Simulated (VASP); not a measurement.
Set up this calculation in VASP 6.6.1, as the native input.

```yaml
Task: single point
Functional: r2SCAN
Potentials_or_basis: VASP PAW PBE potentials, release 64 (Ta_pv, N)
Cutoff: 520 eV
k_mesh: 12 × 12 × 8
Occupations: gaussian, width 0.1 eV
Spin: no spin polarisation
Dipole_correction: no
Further_INCAR_settings: ALGO = Normal; EDIFF = 1e-07; NBANDS = 50
```

Ta2N:

```
Ta N
1.0
     5.17893    0.00000    0.00000
    -2.58947    4.48508    0.00000
     0.00000    0.00000    4.83711
Ta N
6 3
Direct
  0.66625 0.66625 0.75402
  0.00000 0.33375 0.75402
  0.33375 0.00000 0.75402
  0.33375 0.33375 0.24598
  0.00000 0.66625 0.24598
  0.66625 0.00000 0.24598
  0.66667 0.33333 0.50000
  0.33333 0.66667 0.50000
  0.00000 0.00000 0.00000
```

These files were run (other wordings do the same):

POSCAR

```
Ta2N
1.0
    5.1789300507      0.0000000000      0.0000000000
   -2.5894650254      4.4850849884      0.0000000000
    0.0000000000      0.0000000000      4.8371102418
Ta N
6 3
Direct
    0.6662496050      0.6662496050      0.7540177266
    0.0000000000      0.3337503950      0.7540177266
    0.3337503950      0.0000000000      0.7540177266
    0.3337503950      0.3337503950      0.2459822734
    0.0000000000      0.6662496050      0.2459822734
    0.6662496050      0.0000000000      0.2459822734
    0.6666666667      0.3333333333      0.5000000000
    0.3333333333      0.6666666667      0.5000000000
    0.0000000000      0.0000000000      0.0000000000
```

INCAR.step1

```
PREC = Accurate ; ENCUT = 520
ISMEAR = 0 ; SIGMA = 0.1
LREAL = False ; LASPH = True
NELM = 80 ; NBANDS = 50
GGA = PE ; ALGO = Normal
EDIFF = 1E-4 ; LWAVE = True
LCHARG = False ; KPAR = 4
```

INCAR.step2

```
PREC = Accurate ; ENCUT = 520
EDIFF = 1E-7 ; ISMEAR = 0
SIGMA = 0.1 ; LREAL = False
LASPH = True ; NELM = 80
ALGO = Normal ; ISIF = 2
LWAVE = False ; LCHARG = False
METAGGA = R2SCAN ; LMIXTAU = True
NBANDS = 50 ; ISTART = 1
KPAR = 4
```

KPOINTS

```
Automatic mesh
0
Gamma
  12 12 8
```

Potentials or basis: VASP PAW PBE potentials, release 64 (Ta_pv, N).

Launch:

```console
$ cat potpaw_PBE.64/Ta_pv/POTCAR potpaw_PBE.64/N/POTCAR > POTCAR
$ cp INCAR.step1 INCAR
$ mpirun -np 4 vasp_std > vasp.out
$ cp INCAR.step2 INCAR
$ mpirun -np 4 vasp_std > vasp.out
```

It gave:

```
Pressure               : 22.8 GPa
Largest force          : 0.028 eV/Å
Band gap on the k mesh : zero (an odd number of electrons rules out a gap without spin polarisation)
```

Caveat: the cell stands under pressure; the PAW data sets were made with another functional, which shifts forces and pressure a little; spin-orbit coupling is left out, which moves the levels of the heavy elements.

Run time: 13 min on 4 MPI ranks on Oxide Virtual Turin-like Processor, on a shared host, peak memory 0.62 GiB a rank.
